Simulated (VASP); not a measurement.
A run of VASP 6.6.1 is set up as follows.

The input POSCAR:

```
Cu
1.0
   -1.4427933200      1.4427933200      1.4104834862
    1.4427933200     -1.4427933200      1.4104834862
    1.4427933200      1.4427933200     -1.4104834862
Cu
1
Direct
    0.0000000000      0.0000000000      0.0000000000
```

Contents of INCAR.step1:

```
SYSTEM = Cu
PREC     = Accurate       ! precision mode
ENCUT    = 520            ! plane-wave cutoff, eV
ISMEAR   = 0              ! smearing method
SIGMA    = 0.15           ! smearing width, eV
LREAL    = .False.        ! projectors in reciprocal space
LASPH    = .True.         ! aspherical terms in the spheres
NELM     = 80             ! most SCF steps
NBANDS   = 12             ! bands
GGA      = PE             ! functional
ALGO     = Normal         ! electronic algorithm
EDIFF    = 1E-4           ! SCF threshold, eV
LWAVE    = .True.         ! write WAVECAR
LCHARG   = .False.        ! write CHGCAR
```

Contents of INCAR.step2:

```
SYSTEM = Cu
PREC     = Accurate       ! precision mode
ENCUT    = 520            ! plane-wave cutoff, eV
EDIFF    = 1E-6           ! SCF threshold, eV
ISMEAR   = 0              ! smearing method
SIGMA    = 0.15           ! smearing width, eV
LREAL    = .False.        ! projectors in reciprocal space
LASPH    = .True.         ! aspherical terms in the spheres
NELM     = 80             ! most SCF steps
ALGO     = Normal         ! electronic algorithm
ISIF     = 2              ! what is computed and relaxed
LWAVE    = .False.        ! write WAVECAR
LCHARG   = .False.        ! write CHGCAR
METAGGA  = R2SCAN         ! meta-GGA
LMIXTAU  = .True.       
NBANDS   = 12             ! bands
ISTART   = 1
```

Contents of KPOINTS:

```
Automatic mesh
0
Gamma
  24 24 24
  0 0 0
```

Potentials or basis: VASP PAW PBE potentials, release 64 (Cu).

The run is started by

```bash
$ cat potpaw_PBE.64/Cu/POTCAR > POTCAR
$ cp INCAR.step1 INCAR
$ mpirun -np 1 vasp_std > vasp.out
$ cp INCAR.step2 INCAR
$ mpirun -np 1 vasp_std > vasp.out
```

Question: Predict the band gap on the k mesh.

Answer: Zero (an odd number of electrons rules out a gap without spin polarisation).

Question: What does it give for the pressure?

Answer: -2.8 GPa.

Stress tensor (GPa, compression positive):
```
-2.74  0.00  0.00
 0.00 -2.74  0.00
 0.00  0.00 -2.86
```

Caveat: the cell differs from its parent crystal (strain +0.000 along x and y, +0.025 along z); the PAW data sets were made with another functional, which shifts forces and pressure a little.

Timing: the r2SCAN single point behind this took 11 min (wall time) on one MPI rank of Intel Xeon 8259CL. The host was shared, so the time is rough.
